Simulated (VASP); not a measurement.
Set up this calculation in VASP 6.6.1, as the native input.

```yaml
Task: single point
Functional: r2SCAN
Potentials_or_basis: VASP PAW PBE potentials, release 64 (Ra_sv, Te)
Cutoff: 520 eV
k_mesh: 6 × 6 × 6
Occupations: gaussian, width 0.05 eV
Spin: no spin polarisation
Dipole_correction: no
Further_INCAR_settings: ALGO = Normal; EDIFF = 1e-06; NBANDS = 15
```

RaTe:

```
Ra Te
1.0
     0.02142    4.07378    4.04921
     4.03247    0.03510    4.03553
     4.07667    4.10430   -0.00910
Ra Te
1 1
Direct
  0.00643 0.99878 0.99104
  0.24357 0.25122 0.25896
```

This cell differs from its parent crystal: atoms moved at random and the cell strained at random.

The input as run:

POSCAR

```
RaTe
1.0
    0.0214170475      4.0737825041      4.0492114114
    4.0324730262      0.0351008773      4.0355275816
    4.0766715458      4.1042971939     -0.0090976422
Ra Te
1 1
Direct
    0.0064269498     -0.0012172129     -0.0089603909
    0.2435730502      0.2512172129      0.2589603909
```

INCAR.step1

```
SYSTEM = RaTe
PREC = Accurate
ENCUT = 520
ISMEAR = 0
SIGMA = 0.05
LREAL = .False.
LASPH = .True.
NELM = 100
NBANDS = 15
GGA = PE
ALGO = Normal
EDIFF = 1E-4
LWAVE = .True.
LCHARG = .False.
```

INCAR.step2

```
SYSTEM = RaTe
PREC = Accurate
ENCUT = 520
EDIFF = 1E-6
ISMEAR = 0
SIGMA = 0.05
LREAL = .False.
LASPH = .True.
NELM = 100
ALGO = Normal
ISIF = 2
LWAVE = .False.
LCHARG = .False.
METAGGA = R2SCAN
LMIXTAU = .True.
NBANDS = 15
ISTART = 1
```

KPOINTS

```
regular mesh
0
Gamma
  6 6 6
  0 0 0
```

Potentials or basis: VASP PAW PBE potentials, release 64 (Ra_sv, Te).

Command:

```sh
$ cat potpaw_PBE.64/Ra_sv/POTCAR potpaw_PBE.64/Te/POTCAR > POTCAR
$ cp INCAR.step1 INCAR
$ mpirun -np 1 vasp_std > vasp.out
$ cp INCAR.step2 INCAR
$ mpirun -np 1 vasp_std > vasp.out
```

Results of the run:

```
Pressure               : -0.4 GPa
Largest force          : 0.222 eV/Å
Band gap on the k mesh : 2.42 eV (least direct gap 2.83 eV)
```

Caveat: the cell differs from its parent crystal (atoms moved at random and the cell strained at random); the PAW data sets were made with another functional, which shifts forces and pressure a little; spin-orbit coupling is left out, which moves the levels of the heavy elements.

It took 7.2 min on 1 thread of Intel(R) Xeon(R) 6975P-C (Granite Rapids), on a shared host, peak memory 0.54 GiB.
